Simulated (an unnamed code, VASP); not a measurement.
CaH3: VASP beside the unnamed code

File INCAR:

```
PREC = Accurate ; ENCUT = 500
EDIFF = 1E-7 ; ISMEAR = 0
SIGMA = 0.1 ; LREAL = F
LASPH = T ; NELM = 120
ALGO = Normal ; ISIF = 3
LWAVE = F ; LCHARG = F
GGA = PE ; IBRION = 2
NSW = 90 ; EDIFFG = -0.04
GGA_COMPAT = F ; NELMIN = 4
```

The input KPOINTS:

```
Automatic mesh
0
Gamma
  6 6 4
```

File POSCAR:

```
CaH3
1.0
    4.4204483506      0.0000000000      0.0000000000
   -2.2102241753      3.8282205677      0.0000000000
    0.0000000000      0.0000000000      5.9517589970
Ca H
2 6
Direct
    0.6666666667      0.3333333333      0.7500000000
    0.3333333333      0.6666666667      0.7500000000
    0.2500000000      0.0000000000      0.9530532463
    0.7500000000      0.0000000000      0.9530532463
    0.0000000000      0.2500000000      0.9530532463
    0.2500000000      0.2500000000      0.9530532463
    0.0000000000      0.7500000000      0.9530532463
    0.7500000000      0.7500000000      0.9530532463
```

Input for the unnamed code:

```yaml
crystal:
  lattice:
    - [4.4204483506, 0.0, 0.0]
    - [-2.2102241753, 3.8282205677, 0.0]
    - [0.0, 0.0, 5.951758997]
  atoms:
    - { symbol: Ca, position: [0.6666666667, 0.3333333333, 0.75] }
    - { symbol: Ca, position: [0.3333333333, 0.6666666667, 0.75] }
    - { symbol: H, position: [0.25, 0.0, 0.9530532463] }
    - { symbol: H, position: [0.75, 0.0, 0.9530532463] }
    - { symbol: H, position: [0.0, 0.25, 0.9530532463] }
    - { symbol: H, position: [0.25, 0.25, 0.9530532463] }
    - { symbol: H, position: [0.0, 0.75, 0.9530532463] }
    - { symbol: H, position: [0.75, 0.75, 0.9530532463] }
basis:
  ecutwfc: 420
kpoints:
  mp_grid: { grid: [6, 6, 4] }
hamiltonian:
  xc: pbe
scf:
  occupations: { method: gaussian, width: 0.1 }
  lower_state_search: "off"
output:
  forces: true
  stress: true
  eigenvalues: true
relax:
  adjacent_minimum: "off"
  f_tol: 0.04
  max_steps: 70
  cell: { stress_tol: 0.4 }
```

Alike in both runs: task relaxation of cell and atoms; functional PBE; k mesh 6 × 6 × 4; occupations gaussian, width 0.1 eV; no spin polarisation.

|  | VASP | unnamed code |
| --- | --- | --- |
| version | VASP 6.6.1 | unnamed code |
| potentials or method | VASP PAW PBE potentials, release 64 (Ca_sv, H), cutoff 500 eV | scalar-relativistic, plane waves, PAW |
| valence electrons in the cell | 26 | 26 |

The unnamed code gave:

| Item | Value |
| --- | --- |
| gap on the k mesh at the Fermi level, each at its own relaxed structure (eV) | none |
| relaxed volume (Å³/atom) | 10.45 |
| relaxed cell length with the largest relative difference (Å) | 5.703 |

Problem. Estimate VASP's values.

Solution. gap on the k mesh at the Fermi level, each at its own relaxed structure (eV): none; relaxed volume (Å³/atom): 10.26; relaxed cell length with the largest relative difference (Å): 5.641.

A gap of «none» marks a metal or a gap that the smearing closes.

Noted on VASP's run: the volume moved by over 15 %.

Time and hardware:

|  | VASP | unnamed code |
| --- | --- | --- |
| wall time | not given | 130 s |
| run on | 1 core | 1 thread |
| processor | Intel Xeon 6975P-C (Granite Rapids) | AMD EPYC 7R43 (Zen 3) |
| launch command | `mpirun -np 1 vasp_std > vasp.out` | `dft run input.yaml --threads 1 --pin off --max-ram 2560MiB --backend cpu --events-out ev --progress --plain --runs-dir out` |

Each time is that of a single run on a host shared with other jobs, which can slow it. The unnamed code's time covers its whole relaxation, of 24 steps. The unnamed code was a development build.
